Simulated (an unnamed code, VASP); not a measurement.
# Ga2O3 in VASP and in the unnamed code

The input INCAR:

```
SYSTEM = Ga2O3
  ALGO = Normal
  EDIFF = 1E-6
  ENCUT = 600
  GGA = PE
  GGA_COMPAT = .FALSE.
  ISIF = 2
  ISMEAR = 0
  KPAR = 4
  LASPH = .TRUE.
  LCHARG = .TRUE.
  LREAL = .FALSE.
  LVHAR = .TRUE.
  LWAVE = .FALSE.
  NBANDS = 55
  NELM = 120
  PREC = Accurate
  SIGMA = 0.05
```

KPOINTS

```
k-points
0
G
  10 10 6
  0 0 0
```

POSCAR

```
Ga2O3
1.0
    6.0717448011     -1.5032126101      0.0109178190
    6.0717448011      1.5032126101      0.0109178190
   -1.3676553773      0.0000000000      5.4223094842
Ga O
4 6
Direct
    0.0899134338      0.0899134338      0.7947233214
    0.9100865662      0.9100865662      0.2052766786
    0.6585007298      0.6585007298      0.3141978958
    0.3414992702      0.3414992702      0.6858021042
    0.1634883771      0.1634883771      0.1092060624
    0.8365116229      0.8365116229      0.8907939376
    0.1737013129      0.1737013129      0.5643594349
    0.8262986871      0.8262986871      0.4356405651
    0.4960195696      0.4960195696      0.2566813611
    0.5039804304      0.5039804304      0.7433186389
```

Input for the unnamed code:

```yaml
crystal:
  lattice:
    - [6.0717448011, -1.5032126101, 0.010917819]
    - [6.0717448011, 1.5032126101, 0.010917819]
    - [-1.3676553773, 0.0, 5.4223094842]
  atoms:
    - { symbol: Ga, position: [0.0899134338, 0.0899134338, 0.7947233214] }
    - { symbol: Ga, position: [0.9100865662, 0.9100865662, 0.2052766786] }
    - { symbol: Ga, position: [0.6585007298, 0.6585007298, 0.3141978958] }
    - { symbol: Ga, position: [0.3414992702, 0.3414992702, 0.6858021042] }
    - { symbol: O, position: [0.1634883771, 0.1634883771, 0.1092060624] }
    - { symbol: O, position: [0.8365116229, 0.8365116229, 0.8907939376] }
    - { symbol: O, position: [0.1737013129, 0.1737013129, 0.5643594349] }
    - { symbol: O, position: [0.8262986871, 0.8262986871, 0.4356405651] }
    - { symbol: O, position: [0.4960195696, 0.4960195696, 0.2566813611] }
    - { symbol: O, position: [0.5039804304, 0.5039804304, 0.7433186389] }
basis:
  ecutwfc: 420
kpoints:
  mp_grid: { grid: [10, 10, 6] }
hamiltonian:
  xc: pbe
scf:
  occupations: { method: gaussian, width: 0.05 }
output:
  forces: true
  stress: true
  eigenvalues: true
```

Change from the starting cell: strain -0.025 along x and y, -0.050 along z, atoms carried along.

Alike in both runs: task single point; functional PBE; k mesh 10 × 10 × 6; occupations gaussian, width 0.05 eV; no spin polarisation.

|  | VASP | unnamed code |
| --- | --- | --- |
| version | VASP 6.6.1 | unnamed code |
| potentials or method | VASP PAW PBE potentials, release 64 (Ga_d, O) | scalar-relativistic, plane waves, PAW |
| plane-wave cutoff (eV) | 600 | 420 |
| valence electrons in the cell | 88 | 88 |

|  | VASP | unnamed code | unnamed code less VASP |
| --- | --- | --- | --- |
| gap on the k mesh at the Fermi level (eV) | 2.78 | 2.78 | +0.008 |
| least direct gap on the mesh (eV) | 2.78 | 2.78 | +0.008 |
| pressure (GPa) | 23.5 | 23.2 | -0.28 |
| traceless stress, the component that is largest in VASP (GPa) | 6.50 | 6.61 | +0.109 |
| rms of the force components (eV/Å) | 0.312 | 0.320 | +0.0080 |

Atom by atom the forces differ by 0.017 eV/Å (rms over components).

Time and hardware:

- unnamed code: 15 s of wall time on 2 threads of an Intel Xeon Platinum 8488C (Sapphire Rapids), started by `dft run input.yaml --threads 2 --pin off --max-ram 5120MiB --backend cpu --events-out ev --progress --plain --runs-dir out`.

Each time is that of a single run on a shared host, so it is rough. A time includes anything else that the run computed. The unnamed code was a development build.
